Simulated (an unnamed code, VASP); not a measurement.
Hg in VASP and in the unnamed code

INCAR

```
SYSTEM = Hg
PREC     = Accurate       ! precision mode
ENCUT    = 520            ! plane-wave cutoff, eV
EDIFF    = 1E-6           ! SCF threshold, eV
ISMEAR   = -1             ! smearing method
SIGMA    = 0.1            ! smearing width, eV
LREAL    = .FALSE.        ! projectors in reciprocal space
LASPH    = .TRUE.         ! aspherical terms in the spheres
NELM     = 60             ! most SCF steps
ALGO     = Normal         ! electronic algorithm
ISIF     = 2              ! what is computed and relaxed
LWAVE    = .FALSE.        ! write WAVECAR
LCHARG   = .TRUE.         ! write CHGCAR
LELF     = .TRUE.         ! ELF
LVHAR    = .TRUE.       
NBANDS   = 12             ! bands
```

KPOINTS

```
Automatic mesh
0
G
  14 14 14
  0 0 0
```

POSCAR

```
Hg
1.0
    0.0000000000      2.1948249041      2.1948249041
    2.1948249041      0.0000000000      2.1948249041
    2.1948249041      2.1948249041      0.0000000000
Hg
1
Direct
    0.0000000000      0.0000000000      0.0000000000
```

Input for the unnamed code:

```yaml
crystal:
  lattice:
    - [0.0, 2.1948249041, 2.1948249041]
    - [2.1948249041, 0.0, 2.1948249041]
    - [2.1948249041, 2.1948249041, 0.0]
  atoms:
    - { symbol: Hg, position: [0.0, 0.0, 0.0] }
hamiltonian:
  xc: lda
  pseudopotentials:
    kind: paw
    paw:
      Hg: "pseudopotentials/Hg.paw"
basis:
  ecutwfc: 420
  fft_grid_basis: typed
kpoints:
  mp_grid: { grid: [14, 14, 14], shift: [0, 0, 0] }
magnetization:
  spin_polarized: false
scf:
  occupations: { method: fermi_dirac, width: 0.1 }
  lower_state_search: "off"
output:
  stress: true
  write_density: true
  write_potential: true
  elf: true
  volumetric_format: npy
```

Alike in both runs: task single point; functional LDA; k mesh 14 × 14 × 14; occupations fermi-dirac, width 0.1 eV; no spin polarisation.

|  | VASP | unnamed code |
| --- | --- | --- |
| version | VASP 6.6.1 | unnamed code |
| potentials or method | VASP PAW LDA potentials, release 64 (Hg), cutoff 520 eV | plane waves (420 eV) with PAW, scalar-relativistic |
| valence electrons in the cell | 12 | 20 |

|  | VASP | unnamed code | unnamed code less VASP |
| --- | --- | --- | --- |
| pressure (GPa) | 3.0 | 2.3 | -0.75 |

LDA's correlation is that of Perdew and Zunger in VASP and of Perdew and Wang (1992) in the unnamed code. VASP's potentials hold 12 valence electrons a cell and the unnamed code's 20, so a difference there can come from the potentials and not from the codes.

Spin-orbit coupling is off throughout.

Time and hardware:

- unnamed code: 1.3 s of wall time on 2 threads of an Arm Neoverse V1, started by `dft run input.yaml --threads 2 --pin off --max-ram 5120MiB --backend cpu --events-out ev --progress --plain --runs-dir out`.

Each time is that of a single run on a shared host, so it is rough. A run may also have computed things that aren't shown. The unnamed code was a development build. These times show the scale of the cost.
